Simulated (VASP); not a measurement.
# Mg (Fm-3m) in VASP: further runs, part 2 of 2

VASP 6.6.1. Earlier steps stand in the parts before.

## (3) Single point, PBE (strained)

INCAR

```
PREC     = Accurate       # precision mode
ENCUT    = 600            # plane-wave cutoff, eV
EDIFF    = 1E-6           # SCF threshold, eV
ISMEAR   = 0              # smearing method
SIGMA    = 0.1            # smearing width, eV
LREAL    = F              # projectors in reciprocal space
LASPH    = T              # aspherical terms in the spheres
NELM     = 120            # most SCF steps
ALGO     = Normal         # electronic algorithm
ISIF     = 2              # what is computed and relaxed
LWAVE    = F              # write WAVECAR
LCHARG   = F              # write CHGCAR
GGA      = PE             # functional
NBANDS   = 7              # bands
GGA_COMPAT= F
```

KPOINTS

```
Automatic mesh
0
Gamma
  16 16 16
```

POSCAR

```
Mg
1.0
    0.0000000000      2.2084601168      2.2084601168
    2.2084601168      0.0000000000      2.2084601168
    2.2084601168      2.2084601168      0.0000000000
Mg
1
Direct
    0.0000000000      0.0000000000      0.0000000000
```

Potentials or basis: VASP PAW PBE potentials, release 64 (Mg).

Launch:

```bash
$ cat potpaw_PBE.64/Mg/POTCAR > POTCAR
$ mpirun -np 1 vasp_std > vasp.out
```

OUTCAR:

```text
PREC = Accurate
   ENCUT = 600
   EDIFF = 1E-6
   ISMEAR = 0
   LREAL = F
   LASPH = T
   NELM = 120
   ISIF = 2
   GGA = PE

 ion  position               nearest neighbor table
   1  0.000  0.000  0.000-

  LATTYP: Found a face centered cubic cell.
 ALAT       =     4.4169202336

  Lattice vectors:

 A1 = (   0.0000000000,   2.2084601168,   2.2084601168)
 A2 = (   2.2084601168,   0.0000000000,   2.2084601168)
 A3 = (   2.2084601168,   2.2084601168,   0.0000000000)

Analysis of symmetry for initial positions (statically):
=====================================================================
 Subroutine PRICEL returns:
 Original cell was already a primitive cell.

 Routine SETGRP: Setting up the symmetry group for a
 face centered cubic supercell.

 Subroutine GETGRP returns: Found 48 space group operations
 (whereof 48 operations were pure point group operations)
 out of a pool of 48 trial point group operations.

The static configuration has the point symmetry O_h .

Analysis of symmetry for dynamics (positions and initial velocities):
=====================================================================
 Subroutine PRICEL returns:
 Original cell was already a primitive cell.

 Routine SETGRP: Setting up the symmetry group for a
 face centered cubic supercell.

 Subroutine GETGRP returns: Found 48 space group operations
 (whereof 48 operations were pure point group operations)
 out of a pool of 48 trial point group operations.

The dynamic configuration has the point symmetry O_h .

 Subroutine INISYM returns: Found 48 space group operations
 (whereof 48 operations are pure point group operations),
 and found     1 'primitive' translations

----------------------------------------------------------------------------------------

[... 107 lines left out ...]
   IALGO  =     38    algorithm
   IMIX   =      4    mixing-type and parameters
     AMIX     =   0.40;   BMIX     =  1.00
     AMIX_MAG =   1.60;   BMIX_MAG =  1.00
  volume/ion in A,a.u.               =      21.54       145.38
  Fermi-wavevector in a.u.,A,eV,Ry     =   0.741285  1.400826  7.476450  0.549504
  Thomas-Fermi vector in A             =   1.835889
   LORBIT       =      0    0 simple, 1 ext, 2 COOP (PROOUT), +10 PAW based schemes
   GGA     = PE    functional components
   LHFCALC =     F    Hartree Fock is set to
   AEXX    =    0.0000 exact exchange contribution
   IVDW    =     0    specifies the selected vdW correction
   LEPSILON=     F    determine dielectric tensor
   LRPA    =     F    only Hartree local field effects (RPA)
 non-spin polarized calculation
 Gauss-broadening in eV      SIGMA  =   0.10
  energy-cutoff  :      600.00
  volume of cell :       21.54
 maximum number of plane-waves:       736
 NGX is ok and might be reduce to    28

 number of electron       2.0000000 magnetization

 Free energy of the ion-electron system (eV)
  ---------------------------------------------------
  ext. energy  EPLUGINS =         0.00000000
  ---------------------------------------------------
  free energy    TOTEN  =        -1.48080972 eV

  energy without entropy =       -1.47785409  energy(sigma->0) =       -1.47933191

 E-fermi :   2.9492     XC(G=0):  -8.6907

 val. band max:        2.9399772080   @ k =  -0.3750   0.4375   0.1250
 cond. band min:       2.9630633534   @ k =  -0.3125   0.3750   0.1250
 fundamental gap:      0.0230861454
 Fermi energy:         2.9492472293

 k-point     1 :       0.0000    0.0000    0.0000
  band No.  band energies     occupation
      1      -4.2371      2.00000
      2      15.7216      0.00000
      3      15.7216      0.00000
      4      15.7216      0.00000
      5      17.9985      0.00000
      6      17.9985      0.00000
      7      17.9985      0.00000
[... 221 lines left out ...]
 k-point    24 :      -0.0625    0.0625    0.0000
  band No.  band energies     occupation
      1      -3.9955      2.00000
      2      13.3476      0.00000
      3      14.2486      0.00000
      4      15.9566      0.00000
      5      18.1567      0.00000
      6      18.2522      0.00000
      7      18.8764      0.00000

 [... further k-points ...]

------------------------ aborting loop because EDIFF is reached ----------------------------------------

  FORCE on cell =-STRESS in cart. coord.  units (eV):
  Direction    XX          YY          ZZ          XY          YZ          ZX
  --------------------------------------------------------------------------------------
  -------------------------------------------------------------------------------------
  Total        0.3710478      0.3710478      0.3710478      0.0000000      0.0000000     -0.0000000
  in kB       27.5957187     27.5957187     27.5957187      0.0000000      0.0000000     -0.0000000
  external PRESSURE =      27.5957187 kB  Pullay stress =       0.0000000 kB

 VOLUME and BASIS-vectors are now :
 -----------------------------------------------------------------------------
  energy-cutoff  :      600.00
  volume of cell :       21.54
      direct lattice vectors                 reciprocal lattice vectors
     0.000000000  2.208460117  2.208460117    -0.226402096  0.226402096  0.226402096
     2.208460117  0.000000000  2.208460117     0.226402096 -0.226402096  0.226402096
     2.208460117  2.208460117  0.000000000     0.226402096  0.226402096 -0.226402096

 POSITION                                       TOTAL-FORCE (eV/Angst)
 -----------------------------------------------------------------------------------
      0.00000      0.00000      0.00000        -0.000000     -0.000000      0.000000
 -----------------------------------------------------------------------------------
    total drift:                                0.000000     -0.000000     -0.000000

  FREE ENERGIE OF THE ION-ELECTRON SYSTEM (eV)
  ---------------------------------------------------
  free  energy   TOTEN  =        -1.4808097172 eV

  energy  without entropy=       -1.4778540931  energy(sigma->0) =       -1.47933191
```

It took 29 s on 1 thread of Intel Xeon Platinum 8259CL at 2.50GHz (Skylake/Cascade Lake), shared host; peak memory 0.16 GiB.

Results:

```
Free energy            : -1.4808 eV
Pressure               : 2.8 GPa
Band gap on the k mesh : zero (bands 1 and 2 overlap by 2.76 eV)
```

Caveat: the cell differs from its parent crystal (strained).

The gap in the log of VASP goes by the Fermi energy; the results here count the filled bands.